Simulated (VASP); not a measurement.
Input of a VASP 6.6.1 run:

The input POSCAR:

```
CdS
1.0
    0.0000000000      2.9392087882      2.9392087882
    2.9392087882      0.0000000000      2.9392087882
    2.9392087882      2.9392087882      0.0000000000
Cd S
1 1
Direct
    0.0000000000      0.0000000000      0.0000000000
    0.2500000000      0.2500000000      0.2500000000
```

File INCAR.step1:

```
PREC = Accurate
ENCUT = 500
EDIFF = 1E-8
ISMEAR = 0
SIGMA = 0.01
LREAL = False
LASPH = True
NELM = 100
ALGO = Normal
LWAVE = True
LCHARG = False
GGA = PE
```

Contents of INCAR.step2:

```
PREC = Accurate
ENCUT = 500
EDIFF = 1E-8
ISMEAR = 0
SIGMA = 0.01
LREAL = False
LASPH = True
NELM = 1
ALGO = Exact
LWAVE = True
LCHARG = False
GGA = PE
NBANDS = 91
LOPTICS = True
ISTART = 1
```

File INCAR.step3:

```
PREC = Accurate
ENCUT = 500
EDIFF = 1E-8
ISMEAR = 0
SIGMA = 0.01
LREAL = False
LASPH = True
ALGO = EVGW0
LWAVE = False
LCHARG = False
GGA = PE
NELMGW = 1
NBANDS = 91
ENCUTGW = 80.0
NOMEGA = 96
PRECFOCK = Fast
ISTART = 1
NBANDSGW = 17
OMEGAMAX = 20
```

KPOINTS

```
regular mesh
0
Gamma
  8 8 8
```

Potentials or basis: VASP PAW PBE potentials, release 64 (Cd_GW, S_GW).

Run with:

```console
$ cat potpaw_PBE.64/Cd_GW/POTCAR potpaw_PBE.64/S_GW/POTCAR > POTCAR
$ cp INCAR.step1 INCAR
$ mpirun -np 1 vasp_std > vasp.out
$ cp INCAR.step2 INCAR
$ mpirun -np 1 vasp_std > vasp.out
$ cp INCAR.step3 INCAR
$ mpirun -np 1 vasp_std > vasp.out
```

Question: Estimate the quasiparticle gap.

Answer: 1.88 eV.

Question: Predict the least direct quasiparticle gap.

Answer: 1.88 eV.

Question: What does it give for the band gap of the starting levels on the mesh?

Answer: 1.09 eV.

Question: Estimate the least direct gap of the starting levels on the mesh.

Answer: 1.09 eV.

Caveat: bands, screening cutoff and mesh are small and nothing is extrapolated, so the quasiparticle values aren't converged.

The VASP run behind this (2 atoms in its input) took 66 min of wall time on one MPI rank of Intel Xeon Platinum 8488C (Sapphire Rapids). The host was shared with other jobs, which can slow a run.
